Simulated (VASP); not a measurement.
# MnS (Fm-3m) in VASP: a series of runs, part 2 of 2

VASP 6.6.1. The steps go on from the part before.

## 4. Relaxation of cell and atoms, PBE

This run uses another cell than the first one, of 17.67 Å³/atom.

File INCAR:

```
SYSTEM = MnS
PREC = Accurate
ENCUT = 500
EDIFF = 1E-7
ISMEAR = 0
SIGMA = 0.1
LREAL = .FALSE.
LASPH = .TRUE.
NELM = 120
ALGO = Normal
ISIF = 3
LWAVE = .FALSE.
LCHARG = .FALSE.
GGA = PE
IBRION = 2
NSW = 100
EDIFFG = -0.05
GGA_COMPAT = .FALSE.
NELMIN = 4
```

File KPOINTS:

```
Automatic mesh
0
G
  6 6 6
  0 0 0
```

File POSCAR:

```
MnS
1.0
    0.0000000000      2.6045000000      2.6045000000
    2.6045000000      0.0000000000      2.6045000000
    2.6045000000      2.6045000000      0.0000000000
Mn S
1 1
Direct
    0.0000000000      0.0000000000      0.0000000000
    0.5000000000      0.5000000000      0.5000000000
```

Potentials or basis: VASP PAW PBE potentials, release 64 (Mn_pv, S).

Launch:

```console
cat potpaw_PBE.64/Mn_pv/POTCAR potpaw_PBE.64/S/POTCAR > POTCAR
mpirun -np 1 vasp_std > vasp.out
```

OUTCAR:

```text
SYSTEM = MnS
   PREC = Accurate
   ENCUT = 500
   EDIFF = 1E-7
   ISMEAR = 0
   LREAL = .FALSE.
   LASPH = .TRUE.
   NELM = 120
   ISIF = 3
   GGA = PE
   IBRION = 2
   NSW = 100
   EDIFFG = -0.05
   NELMIN = 4

 ion  position               nearest neighbor table
   1  0.000  0.000  0.000-   2 2.60   2 2.60   2 2.60   2 2.60   2 2.60   2 2.60
   2  0.500  0.500  0.500-   1 2.60   1 2.60   1 2.60   1 2.60   1 2.60   1 2.60

  LATTYP: Found a face centered cubic cell.
 ALAT       =     5.2090000000

  Lattice vectors:

 A1 = (   0.0000000000,   2.6045000000,   2.6045000000)
 A2 = (   2.6045000000,   0.0000000000,   2.6045000000)
 A3 = (   2.6045000000,   2.6045000000,   0.0000000000)

Analysis of symmetry for initial positions (statically):
=====================================================================
 Subroutine PRICEL returns:
 Original cell was already a primitive cell.

 Routine SETGRP: Setting up the symmetry group for a
 face centered cubic supercell.

 Subroutine GETGRP returns: Found 48 space group operations
 (whereof 48 operations were pure point group operations)
 out of a pool of 48 trial point group operations.

The static configuration has the point symmetry O_h .

Analysis of symmetry for dynamics (positions and initial velocities):
=====================================================================
 Subroutine PRICEL returns:
 Original cell was already a primitive cell.

 Routine SETGRP: Setting up the symmetry group for a
 face centered cubic supercell.

 Subroutine GETGRP returns: Found 48 space group operations
 (whereof 48 operations were pure point group operations)
 out of a pool of 48 trial point group operations.

The dynamic configuration has the point symmetry O_h .

 Subroutine INISYM returns: Found 48 space group operations
 (whereof 48 operations are pure point group operations),
 and found     1 'primitive' translations

----------------------------------------------------------------------------------------

                                     Primitive cell

[... 116 lines left out ...]
  volume of cell :       35.33
 maximum number of plane-waves:       934
   NGX = 13   NGY = 13   NGZ = 13

--------------------------------------- Ionic step        1  -------------------------------------------

 number of electron      18.9999987 magnetization

 Free energy of the ion-electron system (eV)
  ---------------------------------------------------
  ext. energy  EPLUGINS =         0.00000000
  ---------------------------------------------------
  free energy    TOTEN  =       -11.90490897 eV

  energy without entropy =      -11.85015299  energy(sigma->0) =      -11.87753098

------------------------ aborting loop because EDIFF is reached ----------------------------------------

  FORCE on cell =-STRESS in cart. coord.  units (eV):
  Direction    XX          YY          ZZ          XY          YZ          ZX
  --------------------------------------------------------------------------------------
  -------------------------------------------------------------------------------------
  Total       -5.1395747     -5.1395747     -5.1395747     -0.0000000      0.0000000      0.0000000
  in kB     -233.0422586   -233.0422586   -233.0422586     -0.0000000      0.0000000      0.0000000
  external PRESSURE =    -233.0422586 kB  Pullay stress =       0.0000000 kB
[... 23 lines left out ...]
--------------------------------------- Ionic step        2  -------------------------------------------

 number of electron      19.0000008 magnetization

 E-fermi :  11.2576     XC(G=0): -12.7969

 val. band max:       11.2528473060   @ k =  -0.3333   0.5000   0.1667
 cond. band min:      11.2641949545   @ k =  -0.1667   0.1667   0.0000
 fundamental gap:      0.0113476485
 Fermi energy:        11.2576257115

 k-point     1 :       0.0000    0.0000    0.0000
  band No.  band energies     occupation
      1     -36.7365      2.00000
      2     -36.7365      2.00000
      3     -36.7365      2.00000
      4      -5.9425      2.00000
      5       9.2813      2.00000
      6       9.2813      2.00000
      7       9.2813      2.00000
      8       9.4867      2.00000
      9       9.4867      2.00000
     10       9.5021      2.00000
     11       9.5021      2.00000
     12       9.5021      2.00000
     13      17.7597      0.00000
[... 273 lines left out ...]
--------------------------------------- Ionic step        3  -------------------------------------------

 number of electron      18.9999989 magnetization

 Free energy of the ion-electron system (eV)
  ---------------------------------------------------
  ext. energy  EPLUGINS =         0.00000000
  ---------------------------------------------------
  free energy    TOTEN  =       -12.82893825 eV

  energy without entropy =      -12.78895595  energy(sigma->0) =      -12.80894710

 E-fermi :   9.9731     XC(G=0): -12.3324

 val. band max:        9.9478855434   @ k =  -0.1667   0.1667   0.0000
 cond. band min:       9.9731149513   @ k =  -0.3333   0.3333   0.1667
 fundamental gap:      0.0252294079
 Fermi energy:         9.9730910947

 k-point     1 :       0.0000    0.0000    0.0000
  band No.  band energies     occupation
      1     -37.9619      2.00000
      2     -37.9619      2.00000
      3     -37.9619      2.00000
      4      -6.5034      2.00000
      5       8.2147      2.00000
      6       8.2147      2.00000
      7       8.2147      2.00000
      8       8.3132      2.00000
      9       8.3133      2.00000
     10       8.3133      2.00000
     11       8.4760      2.00000
     12       8.4760      2.00000
     13      15.4356      0.00000
[... 267 lines left out ...]
  FREE ENERGIE OF THE ION-ELECTRON SYSTEM (eV)
  ---------------------------------------------------
  free  energy   TOTEN  =       -12.8289382481 eV

  energy  without entropy=      -12.7889559458  energy(sigma->0) =      -12.80894710

 reached required accuracy - stopping structural energy minimisation
```

OSZICAR:

```text
N       E                     dE             d eps       ncg     rms          rms(c)
DAV:   1     0.138833567643E+03    0.13883E+03   -0.10769E+04   424   0.147E+03
DAV:   2    -0.552810991377E+01   -0.14436E+03   -0.14048E+03   431   0.371E+02
DAV:   3    -0.133489409611E+02   -0.78208E+01   -0.76268E+01   504   0.881E+01
[... 39 lines left out ...]
DAV:   8    -0.128289208664E+02    0.17028E-02   -0.57926E-03   457   0.102E+00    0.636E-02
DAV:   9    -0.128289464291E+02   -0.25563E-04   -0.22391E-04   436   0.147E-01    0.309E-02
DAV:  10    -0.128289385816E+02    0.78475E-05   -0.30505E-05   550   0.608E-02    0.709E-03
DAV:  11    -0.128289382990E+02    0.28255E-06   -0.18726E-06   441   0.167E-02    0.271E-03
DAV:  12    -0.128289382481E+02    0.50902E-07   -0.64608E-07   513   0.847E-03
   3 F= -.12828938E+02 E0= -.12808947E+02  d E =-.924029E+00
```

It took 28 s on 1 thread of Intel Xeon 8481C, shared host; peak memory 0.16 GiB.

Results:

```
Free energy                           : -12.8289 eV
Relaxed volume                        : 12.94 Å³/atom
Relaxed cell                          : a = 3.320 Å, b = 3.320 Å, c = 3.320 Å, α = 60.00°, β = 60.00°, γ = 60.00°
Space group after relaxing (to 0.1 Å) : Fm-3m (No. 225)
Energy gained by relaxing             : 462.0 meV/atom
Ionic steps                           : 3
Pressure after relaxing               : -0.1 GPa
Band gap on the k mesh                : zero (an odd number of electrons rules out a gap without spin polarisation)
```

The path:
| step | energy change (eV) | largest force (eV/Å) | pressure (GPa) | volume (Å³) |
| --- | --- | --- | --- | --- |
| 1 | 0.0000 | 0.0000 | -23.30 | 35.33 |
| 2 | -0.8288 | 0.0000 | 15.77 | 23.75 |
| 3 | -0.9240 | 0.0000 | -0.13 | 25.88 |

Final structure:
```
Mn S
1.0
     0.00000    2.34767    2.34767
     2.34767    0.00000    2.34767
     2.34767    2.34767    0.00000
Mn S
1 1
Direct
  0.00000 0.00000 0.00000
  0.50000 0.50000 0.50000
```

Caveat: the volume moved by over 15 % at a fixed basis, so the end points are rough; an odd number of electrons without spin polarisation forces a metal; a magnetic or distorted state may lie lower; the run has no spin polarisation; semilocal functionals often make such compounds metallic where correlation or magnetic order opens a gap, which also shifts bond lengths.

## 5. The runs side by side

```tsv
task	cell	k mesh	gap on the mesh (eV)	pressure (GPa)	relaxed volume (Å³/atom)
relaxation of cell and atoms	relaxed from a = 3.317 Å, angles 60.0°, 2 atoms	16 × 16 × 16	none	0.0	12.93
single point	a = 3.319 Å, angles 60.0°, 2 atoms	16 × 16 × 16	none	-0.1	-
relaxation of cell and atoms	relaxed from a = 3.683 Å, angles 60.0°, 2 atoms	6 × 6 × 6	none	-0.1	12.94
```

Alike in all rows: level PBE; potentials or basis VASP PAW PBE potentials, release 64 (Mn_pv, S); no spin polarisation; cutoff (eV) 500; smearing gaussian 0.1 eV.

Caveats: an odd number of electrons without spin polarisation forces a metal; a magnetic or distorted state may lie lower; the run has no spin polarisation; semilocal functionals often make such compounds metallic where correlation or magnetic order opens a gap, which also shifts bond lengths; the volume moved by over 15 % at a fixed basis, so the end points are rough (at least some runs).

Absolute energies hang on the potentials; compare differences alone.

The gap in the log of VASP goes by the Fermi energy; the results here count the filled bands.